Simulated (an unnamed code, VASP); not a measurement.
**Two plane-wave programs on GaN**

```
Ga N
1.0
     3.25937    0.00000    0.00000
    -1.62968    2.82269    0.00000
     0.00000    0.00000   21.32000
Ga N
1 1
Direct
  0.33333 0.66667 0.64007
  0.00000 0.00000 0.64230
```

Alike in both runs: task single point; functional PBE; k mesh 12 × 12 × 1; occupations gaussian, width 0.04 eV; no spin polarisation.

|  | VASP | unnamed code |
| --- | --- | --- |
| version | VASP 6.6.1 | unnamed code |
| potentials or method | VASP PAW PBE potentials, release 64 (Ga_d, N), cutoff 520 eV | scalar-relativistic, plane waves, PAW |
| valence electrons in the cell | 18 | 18 |

```tsv
	VASP	unnamed code	unnamed code less VASP
gap on the k mesh at the Fermi level (eV)	1.88	1.88	+0.001
least direct gap on the mesh (eV)	2.29	2.28	-0.009
rms of the force components (eV/Å)	0.102	0.101	-0.0012
```

Atom by atom the forces differ by 0.001 eV/Å (rms over components). The unnamed code's warnings: xc potential rough in thin density.

How long it took:

- unnamed code: 2.6 s of wall time on 2 threads of an AMD EPYC 7R43 (Zen 3), started by `dft run input.yaml --threads 2 --pin off --max-ram 5120MiB --backend cpu --events-out ev --progress --plain --runs-dir out`.

Each run was timed once on a host shared with other jobs, which can slow it. A time includes anything else that the run computed. The unnamed code was a development build. These times show the scale of the cost.
